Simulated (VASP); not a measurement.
# NaNiS2O8 (C2/m) in VASP: single point with r2SCAN

Aim: the single point of NaNiS2O8 with r2SCAN.

Everything below comes from runs of VASP 6.6.1. Logs are shortened: lines on timing, memory, paths and dates and some standing lists are left out, and cuts for length are marked.

### Step 1. The cell of the first run

The structure is monoclinic, space group C2/m (No. 12). The conventional cell has a = 8.067 Å, b = 5.190 Å, c = 7.177 Å, α = 90.00°, β = 91.87°, γ = 90.00°. Ni (site symmetry 2/m) has 6 O at 1.97 to 2.03 Å within 2.6 Å. Within 1.9 Å of S (site symmetry m) lie 4 O at 1.44 to 1.50 Å. Na (site symmetry 2/m) has 10 O at 2.45 to 3.17 Å within 3.2 Å. O (site symmetry m) has 1 S at 1.48 Å and 1 Ni at 1.97 Å within 2.0 Å. O (site symmetry m) has 1 S at 1.44 Å within 1.9 Å. Within 2.1 Å of O (site symmetry 1) lie 1 S at 1.50 Å and 1 Ni at 2.03 Å.

### Step 2. Single point, r2SCAN

File POSCAR:

```
NaNiS2O8
1.0
    4.0333616100      2.5950312800      0.0000000000
    4.0333616100     -2.5950312800      0.0000000000
    0.2341864200      0.0000000000     -7.1727459300
Ni S Na O
1 2 1 8
Direct
    0.0000000000      0.0000000000      0.0000000000
    0.3619000000      0.3619000000      0.7784000000
    0.6381000000      0.6381000000      0.2216000000
    0.0000000000      0.0000000000      0.5000000000
    0.2401000000      0.2401000000      0.9378000000
    0.7599000000      0.7599000000      0.0622000000
    0.2886000000      0.2886000000      0.5979000000
    0.7114000000      0.7114000000      0.4021000000
    0.7028000000      0.2360000000      0.7974000000
    0.7640000000      0.2972000000      0.2026000000
    0.2972000000      0.7640000000      0.2026000000
    0.2360000000      0.7028000000      0.7974000000
```

File INCAR.step1:

```
PREC = Accurate ; ENCUT = 970
ISMEAR = -1 ; SIGMA = 0.1
LREAL = F ; LASPH = T
NELM = 120 ; NBANDS = 56
GGA = PE ; ALGO = Normal
EDIFF = 1E-5 ; LWAVE = T
LCHARG = F ; GGA_COMPAT = F
```

File INCAR.step2:

```
PREC = Accurate ; ENCUT = 970
EDIFF = 1E-6 ; ISMEAR = -1
SIGMA = 0.1 ; LREAL = F
LASPH = T ; NELM = 120
ALGO = Normal ; ISIF = 2
LWAVE = F ; LCHARG = T
METAGGA = R2SCAN ; LMIXTAU = T
LELF = T ; LVHAR = T
NBANDS = 56 ; ISTART = 1
GGA_COMPAT = F
```

File KPOINTS:

```
regular mesh
0
Gamma
  5 5 3
```

Potentials or basis: VASP PAW PBE potentials, release 64 (Ni_sv_GW, S, Na_sv, O).

On the command line:

```bash
$ cat potpaw_PBE.64/Ni_sv_GW/POTCAR potpaw_PBE.64/S/POTCAR potpaw_PBE.64/Na_sv/POTCAR potpaw_PBE.64/O/POTCAR > POTCAR
$ cp INCAR.step1 INCAR
$ mpirun -np 1 vasp_std > vasp.out
$ cp INCAR.step2 INCAR
$ mpirun -np 1 vasp_std > vasp.out
```

OUTCAR:

```text
PREC = Accurate
   ENCUT = 970
   EDIFF = 1E-6
   ISMEAR = -1
   LREAL = F
   LASPH = T
   NELM = 120
   ISIF = 2
   METAGGA = R2SCAN
   ISTART = 1

 ion  position               nearest neighbor table
   1  0.000  0.000  0.000-   5 1.97   6 1.97   9 2.03  10 2.03  11 2.03  12 2.03
   2  0.362  0.362  0.778-   7 1.44   5 1.48   9 1.50  12 1.50
   3  0.638  0.638  0.222-   8 1.44   6 1.48  10 1.50  11 1.50
   4  0.000  0.000  0.500-
   5  0.240  0.240  0.938-   2 1.48   1 1.97
   6  0.760  0.760  0.062-   3 1.48   1 1.97
   7  0.289  0.289  0.598-   2 1.44
   8  0.711  0.711  0.402-   3 1.44
   9  0.703  0.236  0.797-   2 1.50   1 2.03
  10  0.764  0.297  0.203-   3 1.50   1 2.03
  11  0.297  0.764  0.203-   3 1.50   1 2.03
  12  0.236  0.703  0.797-   2 1.50   1 2.03

  LATTYP: Found a base centered monoclinic cell.
 ALAT       =     8.0667232200
 B/A-ratio  =     0.6433916745
 C/A-ratio  =     0.8896509460
 COS(beta)  =    -0.0326320912

  Lattice vectors:

 A1 = (  -4.0333616100,  -2.5950312800,   0.0000000000)
 A2 = (  -4.0333616100,   2.5950312800,   0.0000000000)
 A3 = (   0.2341864200,   0.0000000000,  -7.1727459300)

Analysis of symmetry for initial positions (statically):
=====================================================================
 Subroutine PRICEL returns:
 Original cell was already a primitive cell.

 Routine SETGRP: Setting up the symmetry group for a
 base centered monoclinic supercell.

 Subroutine GETGRP returns: Found  4 space group operations
 (whereof  4 operations were pure point group operations)
 out of a pool of  4 trial point group operations.

The static configuration has the point symmetry C_2h.

Analysis of symmetry for dynamics (positions and initial velocities):
=====================================================================
 Subroutine PRICEL returns:
 Original cell was already a primitive cell.

 Routine SETGRP: Setting up the symmetry group for a
 base centered monoclinic supercell.

 Subroutine GETGRP returns: Found  4 space group operations
 (whereof  4 operations were pure point group operations)
 out of a pool of  4 trial point group operations.

[... 124 lines left out ...]
   NFREE  =      0    steps in history (QN), initial steepest desc. (CG)
   ISIF   =      2    stress and relaxation
   ISYM   =      2    0-nonsym 1-usesym 2-fastsym
   POTIM  = 0.5000    time-step for ionic-motion
   TEBEG  =    0.0;   TEEND  =   0.0 temperature during run
   PSTRESS=    0.0 pullay stress
   NELECT =      87.0000    total number of electrons
   NUPDOWN=      -1.0000    fix difference up-down
   EMIN   =  10.00;   EMAX   =-10.00  energy-range for DOS
   EFERMI =   0.00;   METHOD = LEGACY
   ISMEAR =    -1;   SIGMA  =   0.10  broadening in eV -4-tet -1-fermi 0-gaus
   EFERMI_NEDOS =   21; number of points for ismear=-14 and -15
   IALGO  =     38    algorithm
   IMIX   =      4    mixing-type and parameters
     AMIX     =   0.40;   BMIX     =  1.00
     AMIX_MAG =   1.60;   BMIX_MAG =  1.00
  volume/ion in A,a.u.               =      12.51        84.44
  Fermi-wavevector in a.u.,A,eV,Ry     =   1.364812  2.579121 25.343734  1.862712
  Thomas-Fermi vector in A             =   2.491095
   LORBIT       =      0    0 simple, 1 ext, 2 COOP (PROOUT), +10 PAW based schemes
   METAGGA = R2SCAN    functional components
   LHFCALC =     F    Hartree Fock is set to
   AEXX    =    0.0000 exact exchange contribution
   IVDW    =     0    specifies the selected vdW correction
   LEPSILON=     F    determine dielectric tensor
   LRPA    =     F    only Hartree local field effects (RPA)
 non-spin polarized calculation
  energy-cutoff  :      970.00
  volume of cell :      150.15
 maximum number of plane-waves:     10319
 NGX is ok and might be reduce to    50
   NGX = 25   NGY = 25   NGZ = 37

 number of electron      86.9999999 magnetization

 Free energy of the ion-electron system (eV)
  ---------------------------------------------------
  ext. energy  EPLUGINS =         0.00000000
  ---------------------------------------------------
  free energy    TOTEN  =       -97.44965510 eV

  energy without entropy =      -97.30220064  energy(sigma->0) =      -97.37592787

 E-fermi :   1.1576     XC(G=0):  -9.9676

 val. band max:        1.1556735855   @ k =   0.2000   0.2000   0.3333
 cond. band min:       1.1576843935   @ k =  -0.2000  -0.2000   0.3333
 fundamental gap:      0.0020108080
 Fermi energy:         1.1575888178

 k-point     1 :       0.0000    0.0000    0.0000
  band No.  band energies     occupation
      1    -106.5505      2.00000
      2     -65.5441      2.00000
      3     -65.4236      2.00000
      4     -65.3825      2.00000
      5     -50.6495      2.00000
      6     -23.9802      2.00000
[... 1381 lines left out ...]
     54      11.2202      0.00000
     55      11.3976      0.00000
 [bands above 55 left out]

------------------------ aborting loop because EDIFF is reached ----------------------------------------

  FORCE on cell =-STRESS in cart. coord.  units (eV):
  Direction    XX          YY          ZZ          XY          YZ          ZX
  --------------------------------------------------------------------------------------
  -------------------------------------------------------------------------------------
  Total       -5.6535889     -4.1348271     -4.5856334      0.0000000      0.0000000     -0.5203478
  in kB      -60.3267052    -44.1207350    -48.9310696      0.0000000      0.0000000     -5.5523790
  external PRESSURE =     -51.1261699 kB  Pullay stress =       0.0000000 kB

 VOLUME and BASIS-vectors are now :
 -----------------------------------------------------------------------------
  energy-cutoff  :      970.00
  volume of cell :      150.15
      direct lattice vectors                 reciprocal lattice vectors
     4.033361610  2.595031280  0.000000000     0.123966073  0.192675905  0.004047428
     4.033361610 -2.595031280  0.000000000     0.123966073 -0.192675905  0.004047428
     0.234186420  0.000000000 -7.172745930     0.000000000  0.000000000 -0.139416621

 POSITION                                       TOTAL-FORCE (eV/Angst)
 -----------------------------------------------------------------------------------
      0.00000      0.00000      0.00000        -0.000000      0.000000      0.000000
      3.10164      0.00000     -5.58327        -0.704075      0.000000     -0.758551
      5.19927      0.00000     -1.58948         0.704075      0.000000      0.758551
      0.11709      0.00000     -3.58637        -0.000000     -0.000000      0.000000
      2.15644      0.00000     -6.72660        -0.230304      0.000000     -0.141332
      6.14447      0.00000     -0.44614         0.230304      0.000000      0.141332
      2.46808      0.00000     -4.28858         0.187775      0.000000     -0.085259
      5.83283      0.00000     -2.88416        -0.187775      0.000000      0.085259
      3.97326      1.21136     -5.71955         0.101952      0.327652     -0.067165
      4.32765      1.21136     -1.45320        -0.101952      0.327652      0.067165
      4.32765     -1.21136     -1.45320        -0.101952     -0.327652      0.067165
      3.97326     -1.21136     -5.71955         0.101952     -0.327652     -0.067165
 -----------------------------------------------------------------------------------
    total drift:                                0.000000     -0.000000     -0.000000

  FREE ENERGIE OF THE ION-ELECTRON SYSTEM (eV)
  ---------------------------------------------------
  free  energy   TOTEN  =       -97.4496551034 eV

  energy  without entropy=      -97.3022006426  energy(sigma->0) =      -97.37592787
```

It took 24 min on 1 thread of Intel Xeon 6975P-C (Granite Rapids), shared host; peak memory 0.85 GiB.

What came out:

```yaml
Free_energy: -97.4497 eV
Pressure: -5.1 GPa
Largest_force: 1.035 eV/Å
Band_gap_on_the_k_mesh: zero (an odd number of electrons rules out a gap without spin polarisation)
```

Forces on the atoms (eV/Å):
```
Ni   0.000  0.000  0.000
S   -0.704  0.000 -0.759
S    0.704  0.000  0.759
Na   0.000  0.000  0.000
O   -0.230  0.000 -0.141
O    0.230  0.000  0.141
O    0.188  0.000 -0.085
O   -0.188  0.000  0.085
O    0.102  0.328 -0.067
O   -0.102  0.328  0.067
O   -0.102 -0.328  0.067
O    0.102 -0.328 -0.067
```

Levels at points of the mesh, in eV from the Fermi level:
```
           k point  band 39  band 40  band 41  band 42  band 43  band 44  band 45  band 46  band 47  band 48
(0.00, 0.00, 0.00)    -1.65    -1.36    -1.34    -1.00    -0.99    -0.10     0.38     5.66     7.97     8.03
```

Caveat: the cell stands under tension; the PAW data sets were made with another functional, which shifts forces and pressure a little; an odd number of electrons without spin polarisation forces a metal; a magnetic or distorted state may lie lower; the run has no spin polarisation; semilocal functionals often make such compounds metallic where correlation or magnetic order opens a gap, which also shifts bond lengths. Spin polarisation is off, so any magnetic state and its effect on volume and gap are missing.
